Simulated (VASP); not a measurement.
## HfN: single point with PBE

HfN:

```
Hf N
1.0
     0.00000    2.18123    2.45773
     2.73422    0.00000    2.45773
     2.73422    2.18123    0.00000
Hf N
1 1
Direct
  0.00000 0.00000 0.00000
  0.75000 0.75000 0.75000
```

This cell differs from its parent crystal: strain +0.1125 x Voigt [1, -1, 0, 0, 0, 0].

| Item | Value |
| --- | --- |
| Program | VASP 6.6.1 |
| Task | single point |
| Functional | PBE |
| Potentials or basis | VASP PAW PBE potentials, release 64 (Hf_pv, N) |
| Cutoff | 600 eV |
| k mesh | 22 × 22 × 22 |
| Occupations | gaussian, width 0.15 eV |
| Spin | no spin polarisation |

The pressure is -0.8 GPa. The band gap on the k mesh is zero (an odd number of electrons rules out a gap without spin polarisation).

Stress tensor (GPa, compression positive):
```
-16.39   0.00   0.00
  0.00  10.91   0.00
  0.00   0.00   2.99
```

Levels at points of the mesh, in eV from the Fermi level:
```csv
k point,band 4,band 5,band 6,band 7,band 8,band 9,band 10,band 11,band 12,band 13
"(0.00, 0.00, 0.00)",-16.20,-5.59,-5.18,-4.99,-1.05,1.19,3.24,4.59,6.41,7.87
"(0.50, 0.00, 0.00)",-15.07,-5.82,-5.30,-4.32,1.24,2.52,3.19,3.63,5.33,6.11
"(0.50, 0.50, 0.00)",-14.64,-6.96,-4.15,-3.40,-1.08,0.96,4.66,5.01,5.04,10.02
"(0.50, 0.00, 0.50)",-14.85,-6.64,-4.08,-3.79,-0.32,1.69,4.25,4.55,4.92,11.16
"(0.00, 0.50, 0.50)",-14.61,-7.19,-3.45,-3.12,-1.73,1.46,4.24,4.39,4.59,8.27
```

Run time: 5.7 min on 1 thread of Oxide Virtual Turin-like Processor, with other jobs on the host, peak memory 0.81 GiB.

Caveat: the cell differs from its parent crystal (strain +0.1125 x Voigt [1, -1, 0, 0, 0, 0]); the stress differs along the axes, from -16 to 11 GPa; spin-orbit coupling is left out, which moves the levels of the heavy elements; an odd number of electrons without spin polarisation forces a metal; a magnetic or distorted state may lie lower.
